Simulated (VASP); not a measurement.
A run of VASP 6.6.1:

File INCAR:

```
  PREC = Accurate
  ENCUT = 520
  EDIFF = 1E-6
  ISMEAR = 0
  SIGMA = 0.05
  LREAL = False
  LASPH = True
  NELM = 120
  ALGO = Normal
  ISIF = 2
  LWAVE = False
  LCHARG = False
  LDIPOL = True
  IDIPOL = 3
  DIPOL = 0.5 0.5 0.410
  GGA = PE
  IVDW = 12
  NBANDS = 50
  GGA_COMPAT = False
  NELMDL = -8
```

Contents of KPOINTS:

```
regular mesh
0
Gamma
  7 8 1
```

POSCAR

```
SnO
1.0
    3.9397224397      0.0000000000      0.0000000000
    0.0000000000      3.3762906050      0.0000000000
    0.0000000000      0.0000000000     22.8268132960
Sn O
4 4
Direct
    0.1289478484      0.2500000000      0.3138154483
    0.6289478484      0.7500000000      0.1971365841
   -0.3710521516     -0.1250000000      0.6232500836
    0.1289478484      0.3750000000      0.5065712195
    0.4310521516      0.7500000000      0.2846288212
   -0.0689478484      0.2500000000      0.2263232112
   -0.0689478484      0.3750000000      0.5940634566
   -0.5689478484     -0.1250000000      0.5357578465
```

Potentials or basis: VASP PAW PBE potentials, release 64 (Sn_d, O).

Command:

```bash
$ cat potpaw_PBE.64/Sn_d/POTCAR potpaw_PBE.64/O/POTCAR > POTCAR
$ mpirun -np 1 vasp_std > vasp.out
```

Hardware: 1 thread of Oxide Virtual Turin-like Processor, with other jobs on the host.

Question: How long does it take, and how much memory?

Answer: It took 7.1 min on 1 thread of Oxide Virtual Turin-like Processor, on a shared host, peak memory 0.5 GiB. Counts: scf iterations 27, k points 20.
